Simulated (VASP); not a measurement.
Set up this calculation in VASP 6.6.1, as the native input.

```yaml
Task: single point
Functional: PBE
Potentials_or_basis: VASP PAW PBE potentials, release 64 (Lu, Hg, H)
Cutoff: 600 eV
k_mesh: 4 × 4 × 4
Occupations: gaussian, width 0.2 eV
Spin: no spin polarisation
Dipole_correction: no
Further_INCAR_settings: ALGO = Normal; EDIFF = 1e-06; NBANDS = 56
```

The structure of Lu3HgH4 lies in POSCAR:

```
Lu3HgH4
1.0
   -3.0891407248      3.0891407248      3.0891407248
    3.0891407248     -3.0891407248      3.0891407248
    3.0891407248      3.0891407248     -3.0891407248
Lu Hg H
3 1 4
Direct
    0.0000000000      0.5000000000      0.5000000000
    0.5000000000      0.0000000000      0.5000000000
    0.5000000000      0.5000000000      0.0000000000
    0.0000000000      0.0000000000      0.0000000000
    0.5000000000      0.5000000000      0.5000000000
    0.0000000000      0.0000000000      0.5000000000
    0.0000000000      0.5000000000      0.0000000000
    0.5000000000      0.0000000000      0.0000000000
```

The cell was generated, and may not be a known phase.

The input as run:

INCAR

```
SYSTEM = Lu3HgH4
  PREC = Accurate
  ENCUT = 600
  EDIFF = 1E-6
  ISMEAR = 0
  SIGMA = 0.2
  LREAL = .FALSE.
  LASPH = .TRUE.
  NELM = 120
  ALGO = Normal
  ISIF = 2
  LWAVE = .FALSE.
  LCHARG = .TRUE.
  GGA = PE
  LELF = .TRUE.
  LVHAR = .TRUE.
  NBANDS = 56
  GGA_COMPAT = .FALSE.
```

KPOINTS

```
regular mesh
0
G
  4 4 4
  0 0 0
```

Potentials or basis: VASP PAW PBE potentials, release 64 (Lu, Hg, H).

The run is started by

```sh
$ cat potpaw_PBE.64/Lu/POTCAR potpaw_PBE.64/Hg/POTCAR potpaw_PBE.64/H/POTCAR > POTCAR
$ mpirun -np 1 vasp_std > vasp.out
```

It gave:

```
Pressure               : -0.1 GPa
Band gap on the k mesh : zero (an odd number of electrons rules out a gap without spin polarisation)
```

Caveat: spin-orbit coupling is left out, which moves the levels of the heavy elements; an odd number of electrons without spin polarisation forces a metal; a magnetic or distorted state may lie lower.

It took 89 s on 1 thread of Intel(R) Xeon(R) Processor (Emerald Rapids) (shared host), peak memory 0.36 GiB.
